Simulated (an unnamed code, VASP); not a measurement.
# One calculation of Bi3Pt6S4, two programs

The input POSCAR:

```
Bi3Pt6S4
1.0
   -4.2468470000      4.3507590000      4.2883000000
    4.2896540000     -4.1443070000      4.1246560000
    4.3021820000      4.1996420000     -4.0818490000
Bi Pt S
3 6 4
Direct
    0.0168150000      0.0164530000      0.0141490000
    0.0027770000      0.4898060000      0.5065250000
    0.4929600000      0.4981940000      0.9969850000
    0.2500840000      0.5395350000      0.2873230000
    0.7522170000      0.9636200000      0.2141270000
    0.2830740000      0.2484870000      0.5396900000
    0.2195250000      0.7474860000      0.9645660000
    0.5321700000      0.2811450000      0.2425610000
    0.9661320000      0.2136300000      0.7526420000
    0.9451890000      0.5014650000      0.9964890000
    0.0040530000      0.9498790000      0.5035990000
    0.5482090000      0.5514290000      0.5487240000
    0.4914560000      0.9920230000      0.9426760000
```

Contents of INCAR.step1:

```
SYSTEM = Bi3Pt6S4
ALGO = Normal
EDIFF = 1E-5
ENCUT = 440
GGA = PE
GGA_COMPAT = .False.
ISMEAR = -1
LASPH = .True.
LCHARG = .False.
LREAL = .False.
LWAVE = .True.
NBANDS = 76
NELM = 120
PREC = Accurate
SIGMA = 0.0141
```

INCAR.step2

```
SYSTEM = Bi3Pt6S4
ALGO = Normal
EDIFF = 1E-6
ENCUT = 440
GGA_COMPAT = .False.
ISIF = 2
ISMEAR = -1
ISTART = 1
LASPH = .True.
LCHARG = .False.
LMIXTAU = .True.
LREAL = .False.
LWAVE = .False.
METAGGA = R2SCAN
NBANDS = 76
NELM = 120
PREC = Accurate
SIGMA = 0.0141
```

The input KPOINTS:

```
k-points
0
Gamma
  3 3 3
  0 0 0
```

Input for the unnamed code:

```yaml
crystal:
  lattice:
    - [-4.246847, 4.350759, 4.2883]
    - [4.289654, -4.144307, 4.124656]
    - [4.302182, 4.199642, -4.081849]
  atoms:
    - { symbol: Bi, position: [0.016815, 0.016453, 0.014149] }
    - { symbol: Bi, position: [0.002777, 0.489806, 0.506525] }
    - { symbol: Bi, position: [0.49296, 0.498194, 0.996985] }
    - { symbol: Pt, position: [0.250084, 0.539535, 0.287323] }
    - { symbol: Pt, position: [0.752217, 0.96362, 0.214127] }
    - { symbol: Pt, position: [0.283074, 0.248487, 0.53969] }
    - { symbol: Pt, position: [0.219525, 0.747486, 0.964566] }
    - { symbol: Pt, position: [0.53217, 0.281145, 0.242561] }
    - { symbol: Pt, position: [0.966132, 0.21363, 0.752642] }
    - { symbol: S, position: [0.945189, 0.501465, 0.996489] }
    - { symbol: S, position: [0.004053, 0.949879, 0.503599] }
    - { symbol: S, position: [0.548209, 0.551429, 0.548724] }
    - { symbol: S, position: [0.491456, 0.992023, 0.942676] }
kpoints:
  mp_grid: { grid: [3, 3, 3], shift: [0.0, 0.0, 0.0] }
magnetization:
  spin_polarized: false
scf:
  occupations: { method: fermi_dirac, width: 0.0141 }
  lower_state_search: "off"
  max_iter: 200
hamiltonian:
  pseudopotentials: { kind: paw }
  xc: r2scan
basis:
  ecutwfc: 500
  fft_grid_basis: typed
output:
  forces: true
  stress: true
  eigenvalues: true
  populations: true
  elf: true
  write_potential: true
  volumetric_format: npy
  dos:
    e_range: [-12, 8]
    de: 0.05
    projected: { site_lists: { Bi: [Bi], Pt: [Pt], S: [S] } }
checkpoint:
  read: saved_state
```

Alike in both runs: task single point; functional r2SCAN; k mesh 3 × 3 × 3; occupations fermi-dirac, width 0.0141 eV; no spin polarisation.

|  | VASP | unnamed code |
| --- | --- | --- |
| version | VASP 6.6.1 | unnamed code |
| potentials or method | VASP PAW PBE potentials, release 64 (Bi_d, Pt, S), cutoff 440 eV | PAW plane waves |
| valence electrons in the cell | 129 | 177 |

|  | VASP | unnamed code | unnamed code less VASP |
| --- | --- | --- | --- |
| pressure (GPa) | -5.1 | -5.2 | -0.09 |
| traceless stress, the component that is largest in VASP (GPa) | 2.55 | 2.55 | -0.006 |
| rms of the force components (eV/Å) | 0.424 | 0.423 | -0.0013 |

VASP's potentials were made for PBE, not for r2SCAN. Atom by atom the forces differ by 0.006 eV/Å (rms over components). VASP's potentials hold 129 valence electrons a cell and the unnamed code's 177, so a difference there can come from the potentials and not from the codes.

Spin-orbit coupling is off throughout.
